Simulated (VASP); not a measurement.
# KF (Fm-3m) in VASP: further runs

KF is run at these levels: PBEsol; tasks: elastic constants.

All numbers are computed with VASP 6.6.1; they aren't measurements. Logs are shortened: lines on timing, memory, paths and dates and some standing lists are left out, and cuts for length are marked.

**1. The cell of the first run**

It takes space group Fm-3m (No. 225, cubic). The conventional cell has a = 4.984 Å, b = 4.984 Å, c = 4.984 Å, α = 90.00°, β = 90.00°, γ = 90.00°. K (site symmetry m-3m) has 6 F at 2.49 Å within 3.3 Å. F (site symmetry m-3m) has 6 K at 2.49 Å within 3.3 Å.

**2. Elastic constants, PBEsol**

Contents of INCAR:

```
  ALGO = Normal
  EDIFF = 1E-8
  ENCUT = 600
  GGA = PS
  IBRION = 6
  ISIF = 3
  ISMEAR = 0
  LASPH = True
  LCHARG = False
  LREAL = False
  LWAVE = False
  NBANDS = 15
  NELM = 80
  NFREE = 2
  NSW = 1
  POTIM = 0.015
  PREC = Accurate
  SIGMA = 0.01
```

Contents of KPOINTS:

```
k-points
0
Gamma
  8 8 8
```

Contents of POSCAR:

```
KF
1.0
    0.0000000000      2.4918027870      2.4918027870
    2.4918027870      0.0000000000      2.4918027870
    2.4918027870      2.4918027870      0.0000000000
K F
1 1
Direct
    0.0000000000      0.0000000000      0.0000000000
    0.5000000000      0.5000000000      0.5000000000
```

Potentials or basis: VASP PAW PBE potentials, release 64 (K_sv, F).

On the command line:

```bash
cat potpaw_PBE.64/K_sv/POTCAR potpaw_PBE.64/F/POTCAR > POTCAR
mpirun -np 1 vasp_std > vasp.out
```

OUTCAR:

```text
EDIFF = 1E-8
   ENCUT = 600
   GGA = PS
   IBRION = 6
   ISIF = 3
   ISMEAR = 0
   LASPH = True
   LREAL = False
   NELM = 80
   NFREE = 2
   NSW = 1
   POTIM = 0.015
   PREC = Accurate

 ion  position               nearest neighbor table
   1  0.000  0.000  0.000-   2 2.49   2 2.49   2 2.49   2 2.49   2 2.49   2 2.49
   2  0.500  0.500  0.500-   1 2.49   1 2.49   1 2.49   1 2.49   1 2.49   1 2.49

  LATTYP: Found a face centered cubic cell.
 ALAT       =     4.9836055740

  Lattice vectors:

 A1 = (   0.0000000000,   2.4918027870,   2.4918027870)
 A2 = (   2.4918027870,   0.0000000000,   2.4918027870)
 A3 = (   2.4918027870,   2.4918027870,   0.0000000000)

Analysis of symmetry for initial positions (statically):
=====================================================================
 Subroutine PRICEL returns:
 Original cell was already a primitive cell.

 Routine SETGRP: Setting up the symmetry group for a
 face centered cubic supercell.

 Subroutine GETGRP returns: Found 48 space group operations
 (whereof 48 operations were pure point group operations)
 out of a pool of 48 trial point group operations.

The static configuration has the point symmetry O_h .

Analysis of symmetry for dynamics (positions and initial velocities):
=====================================================================
 Subroutine PRICEL returns:
 Original cell was already a primitive cell.

 Routine SETGRP: Setting up the symmetry group for a
 face centered cubic supercell.

 Subroutine GETGRP returns: Found 48 space group operations
 (whereof 48 operations were pure point group operations)
 out of a pool of 48 trial point group operations.

The dynamic configuration has the point symmetry O_h .

 Subroutine INISYM returns: Found 48 space group operations
 (whereof 48 operations are pure point group operations),
 and found     1 'primitive' translations

----------------------------------------------------------------------------------------

                                     Primitive cell

  volume of cell :      30.9436

  direct lattice vectors                    reciprocal lattice vectors
     0.000000000  2.491802787  2.491802787    -0.200657934  0.200657934  0.200657934
     2.491802787  0.000000000  2.491802787     0.200657934 -0.200657934  0.200657934
     2.491802787  2.491802787  0.000000000     0.200657934  0.200657934 -0.200657934

  length of vectors
     3.523941296  3.523941296  3.523941296     0.347549737  0.347549737  0.347549737

  position of ions in fractional coordinates (direct lattice)
     0.000000000  0.000000000  0.000000000
     0.500000000  0.500000000  0.500000000

  ion indices of the primitive-cell ions
   primitive index   ion index
                 1           1
                 2           2

----------------------------------------------------------------------------------------

 KPOINTS: k-points

Automatic generation of k-mesh.
 Grid dimensions read from file:
 generate k-points for:    8    8    8

 Generating k-lattice:

  Cartesian coordinates                     Fractional coordinates (reciprocal lattice)
    -0.025082242  0.025082242  0.025082242     0.125000000  0.000000000  0.000000000
[... 112 lines left out ...]
  FORCE on cell =-STRESS in cart. coord.  units (eV):
  Direction    XX          YY          ZZ          XY          YZ          ZX
  --------------------------------------------------------------------------------------
  -------------------------------------------------------------------------------------
  Total        1.9930310      1.9930310      1.9930310      0.0000000     -0.0000000      0.0000000
  in kB      103.1938084    103.1938084    103.1938084      0.0000000     -0.0000000      0.0000000
  external PRESSURE =     103.1938084 kB  Pullay stress =       0.0000000 kB
[... 89 lines left out ...]
  FREE ENERGIE OF THE ION-ELECTRON SYSTEM (eV)
  ---------------------------------------------------
  free  energy   TOTEN  =        -8.3058141128 eV

  energy  without entropy=       -8.3058141128  energy(sigma->0) =       -8.30581411

[... ionic steps 4 to 14 ...]

--------------------------------------- Ionic step       15  -------------------------------------------

 number of electron      15.9999997 magnetization

------------------------ aborting loop because EDIFF is reached ----------------------------------------
[... 67 lines left out ...]
--------------------------------------- Ionic step       17  -------------------------------------------

 number of electron      16.0000000 magnetization

 Free energy of the ion-electron system (eV)
  ---------------------------------------------------
  ext. energy  EPLUGINS =         0.00000000
  ---------------------------------------------------
  free energy    TOTEN  =        -8.33943958 eV

  energy without entropy =       -8.33943958  energy(sigma->0) =       -8.33943958

 E-fermi :  -2.0684     XC(G=0):  -9.6636

 val. band max:       -2.2209050638   @ k =   0.5000   0.5000   0.0000
 cond. band min:       4.9681159359   @ k =   0.0000   0.0000   0.0000
 fundamental gap:      7.1890209997
 Fermi energy:        -2.0684138057

 k-point     1 :       0.0000    0.0000    0.0000
  band No.  band energies     occupation
      1     -27.7413      2.00000
      2     -20.8740      2.00000
      3     -10.8136      2.00000
      4     -10.8135      2.00000
      5     -10.8135      2.00000
      6      -2.2466      2.00000
      7      -2.2466      2.00000
      8      -2.2464      2.00000
      9       4.9681      0.00000
     10       8.8873      0.00000
     11       8.8878      0.00000
     12       8.8878      0.00000
     13      10.8861      0.00000
     14      10.8871      0.00000
[... 401 lines left out ...]
      2     -21.1156      2.00000
      3     -11.3802      2.00000
      4     -11.2380      2.00000
      5     -10.9172      2.00000
      6      -3.0108      2.00000
      7      -2.6269      2.00000
      8      -2.5573      2.00000
      9       7.8320      0.00000
     10       8.6874      0.00000
     11      10.6575      0.00000
     12      11.5697      0.00000
     13      13.1455      0.00000
     14      14.5578      0.00000
     15      15.2796      0.00000

 [... further k-points ...]

------------------------ aborting loop because EDIFF is reached ----------------------------------------

  FORCE on cell =-STRESS in cart. coord.  units (eV):
  Direction    XX          YY          ZZ          XY          YZ          ZX
  --------------------------------------------------------------------------------------
  -------------------------------------------------------------------------------------
  Total        1.9985158      1.9925803      1.9925803      0.0000000      0.0000000      0.0000000
  in kB      103.4777954    103.1704719    103.1704719      0.0000000      0.0000000      0.0000000
  external PRESSURE =     103.2729131 kB  Pullay stress =       0.0000000 kB
[... 17 lines left out ...]
  FREE ENERGIE OF THE ION-ELECTRON SYSTEM (eV)
  ---------------------------------------------------
  free  energy   TOTEN  =        -8.3394395844 eV

  energy  without entropy=       -8.3394395844  energy(sigma->0) =       -8.33943958

 INTERNAL STRAIN TENSORS FROM STRAINED CELLS
 ============================================

 INTERNAL STRAIN TENSOR FOR ION    1 for displacements in x,y,z  (eV/Angst):
          X           Y           Z          XY          YZ          ZX
  --------------------------------------------------------------------------------
  x     0.00000     0.00000     0.00000     0.00000     0.00000    -0.00000
  y     0.00000     0.00000     0.00000    -0.00000     0.00000    -0.00000
  z    -0.00000    -0.00000     0.00000     0.00000     0.00000    -0.00000

 INTERNAL STRAIN TENSORS FROM DISPLACED ATOMS
 ============================================

 INTERNAL STRAIN TENSOR FOR ION    1 for displacements in x,y,z  (eV/Angst):
          X           Y           Z          XY          YZ          ZX
  --------------------------------------------------------------------------------
  x     0.00000     0.00000     0.00000     0.00000     0.00000     0.00000
  y     0.00000     0.00000     0.00000     0.00000     0.00000     0.00000
  z     0.00000     0.00000     0.00000     0.00000     0.00000     0.00000

 INTERNAL STRAIN TENSOR FOR ION    2 for displacements in x,y,z  (eV/Angst):
          X           Y           Z          XY          YZ          ZX
  --------------------------------------------------------------------------------
  x     0.00000     0.00000     0.00000     0.00000     0.00000     0.00000
  y     0.00000     0.00000     0.00000     0.00000     0.00000     0.00000
  z     0.00000     0.00000     0.00000     0.00000     0.00000     0.00000

 Eigenvectors and eigenvalues of the dynamical matrix
 ----------------------------------------------------

   1 f  =    8.402452 THz    52.794164 2PiTHz  280.275633 cm-1    34.749734 meV
             X         Y         Z           dx          dy          dz
      0.000000  0.000000  0.000000    -0.572498    0.000000    0.000000
      2.491803  2.491803  2.491803     0.819906    0.000000    0.000000
[... 21 lines left out ...]
   6 f/i=    0.006657 THz     0.041828 2PiTHz    0.222057 cm-1     0.027532 meV
             X         Y         Z           dx          dy          dz
      0.000000  0.000000  0.000000     0.000000    0.000000    0.819906
      2.491803  2.491803  2.491803     0.000000    0.000000    0.572498

--------------------------------------------------------------------------------------------------------

 ELASTIC MODULI CONTR FROM IONIC RELAXATION (kBar)
 Direction    XX          YY          ZZ          XY          YZ          ZX
 --------------------------------------------------------------------------------
 XX           0.0000      0.0000      0.0000      0.0000      0.0000      0.0000
 YY           0.0000      0.0000      0.0000      0.0000      0.0000      0.0000
 ZZ           0.0000      0.0000      0.0000      0.0000      0.0000      0.0000
 XY           0.0000      0.0000      0.0000      0.0000      0.0000      0.0000
 YZ           0.0000      0.0000      0.0000      0.0000      0.0000      0.0000
 ZX           0.0000      0.0000      0.0000      0.0000      0.0000      0.0000
 --------------------------------------------------------------------------------

 TOTAL ELASTIC MODULI (kBar)
 Direction    XX          YY          ZZ          XY          YZ          ZX
 --------------------------------------------------------------------------------
 XX        1699.7683    195.2009    195.2009     -0.0000      0.0000     -0.0000
 YY         195.2009   1699.7683    195.2009      0.0000      0.0000     -0.0000
 ZZ         195.2009    195.2009   1699.7683      0.0000      0.0000      0.0000
 XY          -0.0000      0.0000      0.0000     70.8320     -0.0000      0.0000
 YZ           0.0000      0.0000      0.0000     -0.0000     70.8320     -0.0000
 ZX          -0.0000     -0.0000      0.0000      0.0000     -0.0000     70.8320
 --------------------------------------------------------------------------------
```

Wall time 21 min (1 thread of Oxide Virtual Turin-like, shared host); peak memory 0.25 GiB.

What came out:

- Elastic constants C11, C12, C44: 180, 30, 7 GPa
- Voigt bulk modulus: 80 GPa
- Highest phonon frequency at Γ, LO-TO splitting left out: 280 cm⁻¹

Phonon frequencies in cm⁻¹ (negative: imaginary):
```csv
q point,frequencies
"(0.000, 0.000, 0.000)",0 0 0 280 280 280
```

Elastic tensor in Voigt notation (GPa, in the Cartesian axes of the cell as first typed):
```
180  30  30   0   0   0
 30 180  30   0   0   0
 30  30 180   0   0   0
  0   0   0   7   0   0
  0   0   0   0   7   0
  0   0   0   0   0   7
```

Clamped-ion elastic tensor (GPa):
```
180  30  30   0   0   0
 30 180  30   0   0   0
 30  30 180   0   0   0
  0   0   0   7   0   0
  0   0   0   0   7   0
  0   0   0   0   0   7
```

Pressure term: the cell is under a pressure of 10.3 GPa, the mean of the first three numbers on OUTCAR's first "in kB" line. VASP's IBRION = 6 tables leave the pressure out of the nine constants of the upper-left block (C11, C12, …, C33). This is a convention, and it matters only for a stressed cell: the moduli and the test of stability need the slopes of stress against strain, which include it. So 10.3 GPa was added to those nine, and the others, such as C44, are unchanged. That makes C11 180 GPa in place of 170, and the Voigt bulk modulus 80 GPa in place of 70. The table in the OUTCAR excerpt is as VASP printed it.

Caveat: the cell is under stress, which shifts elastic constants; the PAW data sets were made with another functional, which shifts forces and pressure a little.

**3. Elastic constants, PBEsol**

This run uses another cell than the first one, of 18.70 Å³/atom.

Contents of INCAR:

```
SYSTEM = KF
PREC = Accurate ; ENCUT = 600
EDIFF = 1E-8 ; ISMEAR = 0
SIGMA = 0.01 ; LREAL = .FALSE.
LASPH = .TRUE. ; NELM = 100
ALGO = Normal ; ISIF = 3
LWAVE = .FALSE. ; LCHARG = .FALSE.
GGA = PS ; NBANDS = 15
IBRION = 6 ; NFREE = 2
POTIM = 0.015 ; NSW = 1
```

Contents of KPOINTS:

```
Automatic mesh
0
G
  8 8 8
  0 0 0
```

Contents of POSCAR:

```
KF
1.0
    0.0000000000      2.6541880864      2.6541880864
    2.6541880864      0.0000000000      2.6541880864
    2.6541880864      2.6541880864      0.0000000000
K F
1 1
Direct
    0.0000000000      0.0000000000      0.0000000000
    0.5000000000      0.5000000000      0.5000000000
```

Potentials or basis: VASP PAW PBE potentials, release 64 (K_sv, F).

On the command line:

```bash
cat potpaw_PBE.64/K_sv/POTCAR potpaw_PBE.64/F/POTCAR > POTCAR
mpirun -np 1 vasp_std > vasp.out
```

Run time: 24 min. Hardware: 1 thread of Oxide Virtual Turin-like, shared host; peak memory 0.28 GiB.

Results (log left out):

```
Elastic constants C11, C12, C44                         : 71, 14, 13 GPa
Voigt bulk modulus                                      : 33 GPa
Highest phonon frequency at Γ, LO-TO splitting left out : 183 cm⁻¹
```

Phonon frequencies in cm⁻¹ (negative: imaginary):
```csv
q point,frequencies
"(0.000, 0.000, 0.000)",0 0 0 183 183 183
```

Elastic tensor in Voigt notation (GPa, in the Cartesian axes of the cell as first typed):
```
71 14 14  0  0  0
14 71 14  0  0  0
14 14 71  0  0  0
 0  0  0 13  0  0
 0  0  0  0 13  0
 0  0  0  0  0 13
```

Clamped-ion elastic tensor (GPa):
```
71 14 14  0  0  0
14 71 14  0  0  0
14 14 71  0  0  0
 0  0  0 13  0  0
 0  0  0  0 13  0
 0  0  0  0  0 13
```

Caveat: the PAW data sets were made with another functional, which shifts forces and pressure a little.
